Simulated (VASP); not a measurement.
A run of VASP 6.6.1 is set up as follows.

INCAR

```
PREC = Accurate
ENCUT = 520
EDIFF = 1E-6
ISMEAR = 0
SIGMA = 0.1
LREAL = F
LASPH = T
NELM = 100
ALGO = Normal
ISIF = 2
LWAVE = F
LCHARG = T
LDIPOL = T
IDIPOL = 3
DIPOL = 0.5 0.5 0.297
GGA = PE
LELF = T
LVHAR = T
LVACPOTAV = T
NBANDS = 11
```

The input KPOINTS:

```
Automatic mesh
0
Gamma
  6 6 1
```

Contents of POSCAR:

```
BeB2
1.0
    3.0411458019      0.0000000029      0.0000000000
   -1.5205729035      2.6337095196      0.0000000000
    0.0000000000      0.0000000000     24.9482296000
Be B
1 2
Direct
    0.0000000000      0.0000000000      0.3115775758
    0.3333333333      0.6666666667      0.2893919515
    0.6666666667      0.3333333333      0.2893919515
```

Potentials or basis: VASP PAW PBE potentials, release 64 (Be, B).

Command:

```bash
$ cat potpaw_PBE.64/Be/POTCAR potpaw_PBE.64/B/POTCAR > POTCAR
$ mpirun -np 1 vasp_std > vasp.out
```

Q: Predict the band gap on the k mesh.

A: Zero (band 4 reaches -2.42 eV, above the bottom of band 5 at -2.50 eV).

Q: Estimate the largest force.

A: 0.012 eV/Å.

Forces in eV/Å, atoms in the order of the input:
```
Be   0.000  0.000 -0.012
B    0.000  0.000  0.006
B    0.000  0.000  0.006
```

Caveat: the k points lie up to 0.40 Å⁻¹ apart.

The PBE single point behind this (3 atoms in its input) took 15 s of wall time on one MPI rank of Intel Xeon 6975P-C (Granite Rapids). The host was shared with other jobs.
